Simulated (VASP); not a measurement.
# TiH2Se6 (P-3m1) in VASP: single point with HSE06

Aim: the single point of TiH2Se6 with HSE06.

All numbers are computed with VASP 6.6.1; they aren't measurements. Logs are shortened: lines on timing, memory, paths and dates and some standing lists are left out, and cuts for length are marked.

## (1) The cell of the first run

The structure is trigonal, space group P-3m1 (No. 164). Conventional cell: a = 6.105 Å, b = 6.105 Å, c = 4.964 Å, α = 90.00°, β = 90.00°, γ = 120.00°. H (site symmetry 3m) has 12 Se at 3.00 to 3.23 Å and 3 Ti at 3.84 Å and 3 H at 4.01 Å within 4.1 Å. Within 2.6 Å of Ti (site symmetry -3m) lie 6 Se at 1.98 Å. Se (site symmetry m) has 1 Ti at 1.98 Å within 2.6 Å.

## (2) Single point, HSE06

POSCAR

```
TiH2Se6
1.0
    3.0523550000      5.2868320000      0.0000000000
   -3.0523550000      5.2868320000      0.0000000000
    0.0000000000      0.0000000000      4.9637890000
H Ti Se
2 1 6
Direct
    0.3333300000      0.3333400000      0.6925400000
    0.6666700000      0.6666600000      0.3074600000
    0.0000000000      0.0000000000      0.0000000000
    0.1554900000      0.1555000000      0.2223700000
    0.6890100000      0.1554900000      0.2223700000
    0.1555000000      0.6890100000      0.2223700000
    0.3109900000      0.8445000000      0.7776300000
    0.8445000000      0.8445100000      0.7776300000
    0.8445100000      0.3109900000      0.7776300000
```

INCAR.step1

```
SYSTEM = TiH2Se6
  ALGO = Normal
  EDIFF = 1E-5
  ENCUT = 520
  GGA = PE
  ISIF = 2
  ISMEAR = -1
  LASPH = .TRUE.
  LREAL = .FALSE.
  LWAVE = .TRUE.
  NBANDS = 35
  NELM = 100
  PREC = Accurate
  SIGMA = 0.1
```

INCAR.step2

```
SYSTEM = TiH2Se6
  ALGO = Normal
  EDIFF = 1E-6
  ENCUT = 520
  GGA = PE
  HFSCREEN = 0.2079
  ISIF = 2
  ISMEAR = -1
  ISTART = 1
  LASPH = .TRUE.
  LCHARG = .TRUE.
  LELF = .TRUE.
  LHFCALC = .TRUE.
  LREAL = .FALSE.
  LVHAR = .TRUE.
  LWAVE = .FALSE.
  NBANDS = 35
  NELM = 100
  PREC = Accurate
  PRECFOCK = Fast
  SIGMA = 0.1
```

KPOINTS

```
k-points
0
G
  2 2 3
  0 0 0
```

Potentials or basis: VASP PAW PBE potentials, release 64 (H, Ti_sv, Se).

Launch:

```sh
$ cat potpaw_PBE.64/H/POTCAR potpaw_PBE.64/Ti_sv/POTCAR potpaw_PBE.64/Se/POTCAR > POTCAR
$ cp INCAR.step1 INCAR
$ mpirun -np 1 vasp_std > vasp.out
$ cp INCAR.step2 INCAR
$ mpirun -np 1 vasp_std > vasp.out
```

OUTCAR:

```text
SYSTEM = TiH2Se6
   EDIFF = 1E-6
   ENCUT = 520
   GGA = PE
   HFSCREEN = 0.2079
   ISIF = 2
   ISMEAR = -1
   ISTART = 1
   LASPH = .TRUE.
   LHFCALC = .TRUE.
   LREAL = .FALSE.
   NELM = 100
   PREC = Accurate
   PRECFOCK = Fast

 ion  position               nearest neighbor table
   1  0.333  0.333  0.693-
   2  0.667  0.667  0.307-
   3  0.000  0.000  0.000-   4 1.98   8 1.98   5 1.98   9 1.98   6 1.98   7 1.98
   4  0.155  0.156  0.222-   3 1.98   9 2.75   7 2.75
   5  0.689  0.155  0.222-   3 1.98   8 2.75   9 2.75
   6  0.156  0.689  0.222-   3 1.98   7 2.75   8 2.75
   7  0.311  0.844  0.778-   3 1.98   6 2.75   4 2.75
   8  0.844  0.845  0.778-   3 1.98   5 2.75   6 2.75
   9  0.845  0.311  0.778-   3 1.98   4 2.75   5 2.75

  LATTYP: Found a hexagonal cell.
 ALAT       =     6.1047083175
 C/A-ratio  =     0.8131082997

  Lattice vectors:

 A1 = (   3.0523550000,  -5.2868320000,   0.0000000000)
 A2 = (   3.0523550000,   5.2868320000,   0.0000000000)
 A3 = (   0.0000000000,   0.0000000000,   4.9637890000)

Analysis of symmetry for initial positions (statically):
=====================================================================
 Subroutine PRICEL returns:
 Original cell was already a primitive cell.

 Routine SETGRP: Setting up the symmetry group for a
 hexagonal supercell.

 Subroutine GETGRP returns: Found  2 space group operations
 (whereof  2 operations were pure point group operations)
 out of a pool of 24 trial point group operations.

The static configuration has the point symmetry C_2 .

Analysis of symmetry for dynamics (positions and initial velocities):
=====================================================================
 Subroutine PRICEL returns:
 Original cell was already a primitive cell.

 Routine SETGRP: Setting up the symmetry group for a
 hexagonal supercell.

 Subroutine GETGRP returns: Found  2 space group operations
 (whereof  2 operations were pure point group operations)
 out of a pool of 24 trial point group operations.

The dynamic configuration has the point symmetry C_2 .

 Subroutine INISYM returns: Found  2 space group operations
 (whereof  2 operations are pure point group operations),
 and found     1 'primitive' translations

[... 101 lines left out ...]
   NUPDOWN=      -1.0000    fix difference up-down
   EMIN   =  10.00;   EMAX   =-10.00  energy-range for DOS
   EFERMI =   0.00;   METHOD = LEGACY
   ISMEAR =    -1;   SIGMA  =   0.10  broadening in eV -4-tet -1-fermi 0-gaus
   EFERMI_NEDOS =   21; number of points for ismear=-14 and -15
   IALGO  =     38    algorithm
   IMIX   =      1    mixing-type and parameters
     AMIX     =   0.40;   BMIX     =  1.00
     AMIX_MAG =   1.60;   BMIX_MAG =  1.00
  volume/ion in A,a.u.               =      17.80       120.12
  Fermi-wavevector in a.u.,A,eV,Ry     =   1.110470  2.098484 16.777941  1.233144
  Thomas-Fermi vector in A             =   2.247022
   LORBIT       =      0    0 simple, 1 ext, 2 COOP (PROOUT), +10 PAW based schemes
   GGA     = PE    functional components
   LHFCALC =     T    Hartree Fock is set to
   PRECFOCK=fast      Normal, Fast or Accurate (Low or Medium for compatibility)
   ENCUT4O =  -1.0   cutoff for four orbital integrals eV
   NKREDX  =     1    reduce k-point grid by
   NKREDY  =     1    reduce k-point grid by
   NKREDZ  =     1    reduce k-point grid by
   AEXX    =    0.2500 exact exchange contribution
   HFSCREEN=    0.2079 screening length (either q_TF or 0.3 A-1)
   HFSCREENC=   0.2079 screening length for correlation (either q_TF or 0.3 A-1)
   ENCUTFOCK=  -1.0 apply spherical cutoff to Coloumb kernel
   IVDW    =     0    specifies the selected vdW correction
   LEPSILON=     F    determine dielectric tensor
   LRPA    =     F    only Hartree local field effects (RPA)
 non-spin polarized calculation
  energy-cutoff  :      520.00
  volume of cell :      160.20
 maximum number of plane-waves:      4336
 NGX is ok and might be reduce to    48

 number of electron      50.0000000 magnetization

 Free energy of the ion-electron system (eV)
  ---------------------------------------------------
  ext. energy  EPLUGINS =         0.00000000
  ---------------------------------------------------
  free energy    TOTEN  =       -25.65464154 eV

  energy without entropy =      -25.49942586  energy(sigma->0) =      -25.57703370

 E-fermi :   4.1587     XC(G=0):  -8.1921

 val. band max:        4.0885600924   @ k =   0.0000   0.5000   0.3333
 cond. band min:       4.3310774259   @ k =   0.0000   0.5000   0.0000
 fundamental gap:      0.2425173335
 Fermi energy:         4.1586555705

 k-point     1 :       0.0000    0.0000    0.0000
  band No.  band energies     occupation
      1     -56.6949      2.00000
      2     -32.1671      2.00000
      3     -32.1671      2.00000
      4     -32.0770      2.00000
      5     -13.8168      2.00000
      6     -10.3762      2.00000
[... 217 lines left out ...]
     34      10.2675      0.00000
     35      10.5926      0.00000

------------------------ aborting loop because EDIFF is reached ----------------------------------------

  FORCE on cell =-STRESS in cart. coord.  units (eV):
  Direction    XX          YY          ZZ          XY          YZ          ZX
  --------------------------------------------------------------------------------------
  -------------------------------------------------------------------------------------
  Total       39.5910131     39.5971642     42.2360283      0.0053523      0.0000675     -0.0001168
  in kB      395.9436087    396.0051256    422.3959975      0.0535272      0.0006746     -0.0011683
  external PRESSURE =     404.7815773 kB  Pullay stress =       0.0000000 kB

 VOLUME and BASIS-vectors are now :
 -----------------------------------------------------------------------------
  energy-cutoff  :      520.00
  volume of cell :      160.20
      direct lattice vectors                 reciprocal lattice vectors
     3.052355000  5.286832000  0.000000000     0.163807945  0.094574596  0.000000000
    -3.052355000  5.286832000  0.000000000    -0.163807945  0.094574596  0.000000000
     0.000000000  0.000000000  4.963789000     0.000000000  0.000000000  0.201459006

 POSITION                                       TOTAL-FORCE (eV/Angst)
 -----------------------------------------------------------------------------------
     -0.00003      3.52457      3.43762        -0.000050      0.000023      0.090391
      0.00003      7.04909      1.52617         0.000045     -0.000032     -0.090391
      0.00000      0.00000      0.00000         0.000022      0.000038     -0.000000
     -0.00003      1.64415      1.10380        -0.000302      9.352780      6.705111
      1.62849      4.46473      1.10380        -8.099656     -4.676570      6.705113
     -1.62846      4.46478      1.10380         8.099872     -4.676179      6.705090
     -1.62846      6.10888      3.85999         8.099899      4.676128     -6.705111
     -0.00003      8.92951      3.85999        -0.000202     -9.352791     -6.705113
      1.62849      6.10893      3.85999        -8.099627      4.676603     -6.705090
 -----------------------------------------------------------------------------------
    total drift:                                0.000022      0.000040      0.000000

  FREE ENERGIE OF THE ION-ELECTRON SYSTEM (eV)
  ---------------------------------------------------
  free  energy   TOTEN  =       -25.6546415409 eV

  energy  without entropy=      -25.4994258625  energy(sigma->0) =      -25.57703370
```

OUTCAR.step1:

```text
SYSTEM = TiH2Se6
   EDIFF = 1E-5
   ENCUT = 520
   GGA = PE
   ISIF = 2
   ISMEAR = -1
   LASPH = .TRUE.
   LREAL = .FALSE.
[... 455 lines left out ...]
     -1.62846      6.10888      3.85999         8.324350      4.805806     -6.847732
     -0.00003      8.92951      3.85999        -0.000153     -9.612015     -6.847774
      1.62849      6.10893      3.85999        -8.324155      4.806182     -6.847744
 -----------------------------------------------------------------------------------
    total drift:                               -0.000006     -0.000011     -0.000000

  FREE ENERGIE OF THE ION-ELECTRON SYSTEM (eV)
  ---------------------------------------------------
  free  energy   TOTEN  =       -18.3268097850 eV

  energy  without entropy=      -18.1392259864  energy(sigma->0) =      -18.23301789
```

OSZICAR.step1:

```text
N       E                     dE             d eps       ncg     rms          rms(c)
DAV:   1     0.419807686558E+03    0.41981E+03   -0.22219E+04   420   0.133E+03
DAV:   2     0.217172433312E+02   -0.39809E+03   -0.37972E+03   491   0.304E+02
DAV:   3    -0.179666696070E+02   -0.39684E+02   -0.38477E+02   632   0.973E+01
DAV:   4    -0.192929264296E+02   -0.13263E+01   -0.13169E+01   488   0.162E+01
DAV:   5    -0.193258727775E+02   -0.32946E-01   -0.32936E-01   584   0.237E+00    0.379E+01
DAV:   6    -0.185366780369E+02    0.78919E+00   -0.68707E+00   588   0.250E+01    0.247E+01
DAV:   7    -0.186911585955E+02   -0.15448E+00   -0.48268E+00   489   0.256E+01    0.802E+00
DAV:   8    -0.182999383992E+02    0.39122E+00   -0.21295E+00   489   0.143E+01    0.184E+00
DAV:   9    -0.183187045487E+02   -0.18766E-01   -0.17584E-01   452   0.233E+00    0.962E-01
DAV:  10    -0.183273409265E+02   -0.86364E-02   -0.33033E-02   530   0.926E-01    0.574E-01
DAV:  11    -0.183267474695E+02    0.59346E-03   -0.14201E-02   490   0.114E+00    0.109E-01
DAV:  12    -0.183268419153E+02   -0.94446E-04   -0.72938E-04   492   0.239E-01    0.841E-02
DAV:  13    -0.183268111710E+02    0.30744E-04   -0.18175E-04   504   0.998E-02    0.172E-02
DAV:  14    -0.183268097850E+02    0.13861E-05   -0.26079E-05   433   0.305E-02
   1 F= -.18326810E+02 E0= -.18233018E+02  d E =-.187584E+00
```

Run time: 25 min. Hardware: 1 thread of Intel Xeon 8481C, shared host; peak memory 0.43 GiB.

What came out:

- Free energy: -25.6546 eV
- Pressure: 40.5 GPa
- Largest force: 11.508 eV/Å
- Band gap on the k mesh: zero (bands 25 and 26 overlap by 0.92 eV)

Forces on the atoms (eV/Å):
```
H    0.000  0.000  0.090
H    0.000  0.000 -0.090
Ti   0.000  0.000  0.000
Se   0.000  9.353  6.705
Se  -8.100 -4.677  6.705
Se   8.100 -4.676  6.705
Se   8.100  4.676 -6.705
Se   0.000 -9.353 -6.705
Se  -8.100  4.677 -6.705
```

Caveat: the k points lie up to 0.59 Å⁻¹ apart, too coarse for converged energies and pressures of a metal; the PAW data sets were made with another functional, which shifts forces and pressure a little.

The gap in the log of VASP goes by the Fermi energy; the results here count the filled bands.